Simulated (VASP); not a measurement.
# Al (I4/mmm) in VASP: further runs, part 2 of 2

VASP 6.6.1.

## (3) Electric field gradients, LDA (zz strain of -1 %)

Input file INCAR:

```
SYSTEM = Al
PREC = Accurate ; ENCUT = 400
EDIFF = 1E-8 ; ISMEAR = -1
SIGMA = 0.03 ; LREAL = .FALSE.
LASPH = .TRUE. ; NELM = 120
ALGO = Normal ; ISIF = 2
LWAVE = .FALSE. ; LCHARG = .FALSE.
LEFG = .TRUE. ; NBANDS = 8
GGA_COMPAT = .FALSE.
```

Input file KPOINTS:

```
Automatic mesh
0
G
  17 17 17
  0 0 0
```

Input file POSCAR:

```
Al
1.0
    0.0000000000      2.0239800000      2.0037402000
    2.0239800000      0.0000000000      2.0037402000
    2.0239800000      2.0239800000      0.0000000000
Al
1
Direct
    0.0000000000      0.0000000000      0.0000000000
```

Potentials or basis: VASP PAW LDA potentials, release 64 (Al).

Run with:

```
> cat potpaw_LDA.64/Al/POTCAR > POTCAR
> mpirun -np 1 vasp_std > vasp.out
```

OUTCAR:

```text
SYSTEM = Al
   PREC = Accurate
   ENCUT = 400
   EDIFF = 1E-8
   ISMEAR = -1
   LREAL = .FALSE.
   LASPH = .TRUE.
   NELM = 120
   ISIF = 2

 ion  position               nearest neighbor table
   1  0.000  0.000  0.000-

  LATTYP: Found a body centered tetragonal cell.
 ALAT       =     2.8623399660
 C/A-ratio  =     1.4000714267

  Lattice vectors:

 A1 = (   0.0000000000,  -2.0239800000,  -2.0037402000)
 A2 = (   0.0000000000,   2.0239800000,  -2.0037402000)
 A3 = (   2.0239800000,   0.0000000000,   2.0037402000)

Analysis of symmetry for initial positions (statically):
=====================================================================
 Subroutine PRICEL returns:
 Original cell was already a primitive cell.

 Routine SETGRP: Setting up the symmetry group for a
 body centered tetragonal supercell.

 Subroutine GETGRP returns: Found 16 space group operations
 (whereof 16 operations were pure point group operations)
 out of a pool of 16 trial point group operations.

The static configuration has the point symmetry D_4h.

Analysis of symmetry for dynamics (positions and initial velocities):
=====================================================================
 Subroutine PRICEL returns:
 Original cell was already a primitive cell.

 Routine SETGRP: Setting up the symmetry group for a
 body centered tetragonal supercell.

 Subroutine GETGRP returns: Found 16 space group operations
 (whereof 16 operations were pure point group operations)
 out of a pool of 16 trial point group operations.

The dynamic configuration has the point symmetry D_4h.

 Subroutine INISYM returns: Found 16 space group operations
[... 154 lines left out ...]
      4      20.5177      0.00000
      5      21.7817      0.00000
      6      21.8111      0.00000
      7      21.8111      0.00000
      8      24.4958      0.00000
[... 243 lines left out ...]
 k-point    24 :      -0.1176    0.0588    0.0000
  band No.  band energies     occupation
      1      -2.6990      2.00000
      2      15.6804      0.00000
      3      17.7348      0.00000
      4      20.5009      0.00000
      5      22.4923      0.00000
      6      23.0038      0.00000
      7      24.0777      0.00000
      8      24.3147      0.00000

 [... further k-points ...]

------------------------ aborting loop because EDIFF is reached ----------------------------------------

  FORCE on cell =-STRESS in cart. coord.  units (eV):
  Direction    XX          YY          ZZ          XY          YZ          ZX
  --------------------------------------------------------------------------------------
  -------------------------------------------------------------------------------------
  Total       -0.2889966     -0.2889966     -0.3203823      0.0000000     -0.0000000      0.0000000
  in kB      -28.2045744    -28.2045744    -31.2676494      0.0000000     -0.0000000      0.0000000
  external PRESSURE =     -29.2255994 kB  Pullay stress =       0.0000000 kB

 VOLUME and BASIS-vectors are now :
 -----------------------------------------------------------------------------
  energy-cutoff  :      400.00
  volume of cell :       16.42
      direct lattice vectors                 reciprocal lattice vectors
     0.000000000  2.023980000  2.003740200    -0.247038014  0.247038014  0.249533348
     2.023980000  0.000000000  2.003740200     0.247038014 -0.247038014  0.249533348
     2.023980000  2.023980000  0.000000000     0.247038014  0.247038014 -0.249533348

 POSITION                                       TOTAL-FORCE (eV/Angst)
 -----------------------------------------------------------------------------------
      0.00000      0.00000      0.00000         0.000000      0.000000      0.000000
 -----------------------------------------------------------------------------------
    total drift:                                0.000000      0.000000     -0.000000

  FREE ENERGIE OF THE ION-ELECTRON SYSTEM (eV)
  ---------------------------------------------------
  free  energy   TOTEN  =        -4.1888464072 eV

  energy  without entropy=       -4.1876679008  energy(sigma->0) =       -4.18825715

 Electric field gradients (V/A^2)
---------------------------------------------------------------------
 ion       V_xx      V_yy      V_zz      V_xy      V_xz      V_yz
---------------------------------------------------------------------
   1       0.249     0.249    -0.498    -0.000    -0.000    -0.000
---------------------------------------------------------------------

 Electric field gradients after diagonalization (V/A^2)
 (convention: |V_zz| > |V_xx| > |V_yy|)
----------------------------------------------------------------------
 ion       V_xx      V_yy      V_zz     asymmetry (V_yy - V_xx)/ V_zz
----------------------------------------------------------------------
   1       0.249     0.249    -0.498       0.000
----------------------------------------------------------------------

           NMR quadrupolar parameters

 Cq : quadrupolar parameter    Cq=e*Q*V_zz/h
 eta: asymmetry parameters     (V_yy - V_xx)/ V_zz
 Q  : nuclear electric quadrupole moment in mb (millibarn)
----------------------------------------------------------------------
 ion       Cq(MHz)       eta       Q (mb)
----------------------------------------------------------------------
   1      -0.001       0.000       1.000
----------------------------------------------------------------------
```

OSZICAR:

```text
N       E                     dE             d eps       ncg     rms          rms(c)
DAV:   1    -0.316815390279E+01   -0.31682E+01   -0.74954E+02  6912   0.159E+02
DAV:   2    -0.421328080380E+01   -0.10451E+01   -0.10174E+01  9224   0.164E+01
DAV:   3    -0.421778960840E+01   -0.45088E-02   -0.44987E-02  7904   0.111E+00
DAV:   4    -0.421779688146E+01   -0.72731E-05   -0.72723E-05 10432   0.419E-02
DAV:   5    -0.421779688777E+01   -0.63100E-08   -0.74178E-08  8184   0.717E-04    0.137E+00
DAV:   6    -0.420022623789E+01    0.17571E-01   -0.26140E-03  8584   0.201E-01    0.773E-01
DAV:   7    -0.418887018323E+01    0.11356E-01   -0.65353E-03  8304   0.313E-01    0.161E-01
DAV:   8    -0.418884661212E+01    0.23571E-04   -0.18639E-05  9648   0.274E-02    0.143E-02
DAV:   9    -0.418884641704E+01    0.19508E-06   -0.12809E-07  9096   0.162E-03    0.789E-04
DAV:  10    -0.418884640724E+01    0.98025E-08   -0.33264E-09  9528   0.332E-04
   1 F= -.41888464E+01 E0= -.41882572E+01  d E =-.117851E-02
```

Run time: 31 s. Hardware: 1 thread of Intel Xeon (Emerald Rapids), shared host; peak memory 0.14 GiB.

What came out:

```yaml
Free_energy: -4.1888 eV
Pressure: -2.9 GPa
Band_gap_on_the_k_mesh: zero (an odd number of electrons rules out a gap without spin polarisation)
Largest_electric_field_gradient_by_atom: Al -0.5 V/Å²
```

Stress tensor (GPa, compression positive):
```
-2.82  0.00  0.00
 0.00 -2.82  0.00
 0.00  0.00 -3.13
```

Electric field gradients, principal values (V/Å²):
```tsv
atom	least	middle	greatest (by size)
1 Al	0.249	0.249	-0.498
```

Caveat: the cell differs from its parent crystal (zz strain of -1 %); without QUAD_EFG the Cq values of the log hold for a quadrupole moment of 1 mb, not for the nuclei.

## (4) Electric field gradients, LDA (zz strain of +1 %)

Input file INCAR:

```
  PREC = Accurate
  ENCUT = 400
  EDIFF = 1E-8
  ISMEAR = -1
  SIGMA = 0.03
  LREAL = F
  LASPH = T
  NELM = 120
  ALGO = Normal
  ISIF = 2
  LWAVE = F
  LCHARG = F
  LEFG = T
  NBANDS = 8
  GGA_COMPAT = F
```

Input file KPOINTS:

```
regular mesh
0
Gamma
  17 17 17
```

Input file POSCAR:

```
Al
1.0
    0.0000000000      2.0239800000      2.0442198000
    2.0239800000      0.0000000000      2.0442198000
    2.0239800000      2.0239800000      0.0000000000
Al
1
Direct
    0.0000000000      0.0000000000      0.0000000000
```

Potentials or basis: VASP PAW LDA potentials, release 64 (Al).

Run with:

```
> cat potpaw_LDA.64/Al/POTCAR > POTCAR
> mpirun -np 1 vasp_std > vasp.out
```

OUTCAR:

```text
PREC = Accurate
   ENCUT = 400
   EDIFF = 1E-8
   ISMEAR = -1
   LREAL = F
   LASPH = T
   NELM = 120
   ISIF = 2

 ion  position               nearest neighbor table
   1  0.000  0.000  0.000-

  LATTYP: Found a body centered tetragonal cell.
 ALAT       =     2.8623399660
 C/A-ratio  =     1.4283556980

  Lattice vectors:

[... 470 lines left out ...]
 -----------------------------------------------------------------------------------
    total drift:                                0.000000      0.000000     -0.000000

  FREE ENERGIE OF THE ION-ELECTRON SYSTEM (eV)
  ---------------------------------------------------
  free  energy   TOTEN  =        -4.1813287678 eV

  energy  without entropy=       -4.1799174547  energy(sigma->0) =       -4.18062311

 Electric field gradients (V/A^2)
---------------------------------------------------------------------
 ion       V_xx      V_yy      V_zz      V_xy      V_xz      V_yz
---------------------------------------------------------------------
   1      -0.276    -0.276     0.551    -0.000    -0.000    -0.000
---------------------------------------------------------------------

 Electric field gradients after diagonalization (V/A^2)
 (convention: |V_zz| > |V_xx| > |V_yy|)
----------------------------------------------------------------------
 ion       V_xx      V_yy      V_zz     asymmetry (V_yy - V_xx)/ V_zz
----------------------------------------------------------------------
   1      -0.276    -0.276     0.551       0.000
----------------------------------------------------------------------

           NMR quadrupolar parameters

 Cq : quadrupolar parameter    Cq=e*Q*V_zz/h
 eta: asymmetry parameters     (V_yy - V_xx)/ V_zz
 Q  : nuclear electric quadrupole moment in mb (millibarn)
----------------------------------------------------------------------
 ion       Cq(MHz)       eta       Q (mb)
----------------------------------------------------------------------
   1       0.001       0.000       1.000
----------------------------------------------------------------------
```

OSZICAR:

```text
N       E                     dE             d eps       ncg     rms          rms(c)
DAV:   1    -0.315395540098E+01   -0.31540E+01   -0.76593E+02  6896   0.160E+02
DAV:   2    -0.420497448976E+01   -0.10510E+01   -0.10137E+01  9208   0.162E+01
DAV:   3    -0.420992852832E+01   -0.49540E-02   -0.49474E-02  8008   0.115E+00
DAV:   4    -0.420993653887E+01   -0.80106E-05   -0.80095E-05 10360   0.423E-02
DAV:   5    -0.420993655022E+01   -0.11352E-07   -0.12083E-07  8072   0.859E-04    0.134E+00
DAV:   6    -0.419255103895E+01    0.17386E-01   -0.27586E-03  8496   0.206E-01    0.754E-01
DAV:   7    -0.418135230987E+01    0.11199E-01   -0.68700E-03  8248   0.320E-01    0.156E-01
DAV:   8    -0.418132899425E+01    0.23316E-04   -0.18587E-05  9608   0.277E-02    0.144E-02
DAV:   9    -0.418132878219E+01    0.21206E-06   -0.14352E-07  9144   0.166E-03    0.801E-04
DAV:  10    -0.418132876786E+01    0.14330E-07   -0.39502E-09  9528   0.363E-04    0.213E-04
DAV:  11    -0.418132876780E+01    0.58037E-10   -0.13916E-10  5888   0.678E-05
   1 F= -.41813288E+01 E0= -.41806231E+01  d E =-.141131E-02
```

stdout:

```text
POSCAR found type information on POSCAR Al
 POSCAR found :  1 types and       1 ions
 scaLAPACK will be used
 LDA part: xc-table for (Slater(with rela. corr.)+CA(PZ))
 , standard interpolation
 POSCAR, INCAR and KPOINTS ok, starting setup
 FFT: planning ... GRIDC
 FFT: planning ... GRID_SOFT
 FFT: planning ... GRID
 WAVECAR not read
 entering main loop
ion   1
```

Run time: 30 s. Hardware: 1 thread of Intel Xeon 8481C, shared host; peak memory 0.14 GiB.

Results:

| Property | Result |
| --- | --- |
| Free energy | -4.1813 eV |
| Pressure | -4.3 GPa |
| Band gap on the k mesh | zero (an odd number of electrons rules out a gap without spin polarisation) |
| Largest electric field gradient by atom | Al +0.6 V/Å² |

Stress tensor (GPa, compression positive):
```
-4.33  0.00  0.00
 0.00 -4.33  0.00
 0.00  0.00 -4.20
```

Electric field gradients, principal values (V/Å²):
| atom | least | middle | greatest (by size) |
| --- | --- | --- | --- |
| 1 Al | -0.276 | -0.276 | 0.551 |

Caveat: the cell differs from its parent crystal (zz strain of +1 %); the cell stands under tension; without QUAD_EFG the Cq values of the log hold for a quadrupole moment of 1 mb, not for the nuclei.

## (5) The runs side by side

```tsv
cell	gap on the mesh (eV)	pressure (GPa)
a = 2.848, b = 2.848, c = 2.834 Å, angles 60.2, 60.2, 59.7°, 1 atom	none	-2.2
a = 2.848, b = 2.848, c = 2.862 Å, angles 59.8, 59.8, 60.3°, 1 atom	none	-2.9
a = 2.877, b = 2.877, c = 2.862 Å, angles 60.2, 60.2, 59.7°, 1 atom	none	-4.3
```

Alike in all rows: task electric field gradients; level LDA; potentials or basis VASP PAW LDA potentials, release 64 (Al); no spin polarisation; k mesh 17 × 17 × 17; cutoff (eV) 400; smearing fermi-dirac 0.03 eV.

Caveats: the cell stands under tension (at least some runs).

Total energies depend on the potentials used, so only differences within one code and one set of settings carry meaning.
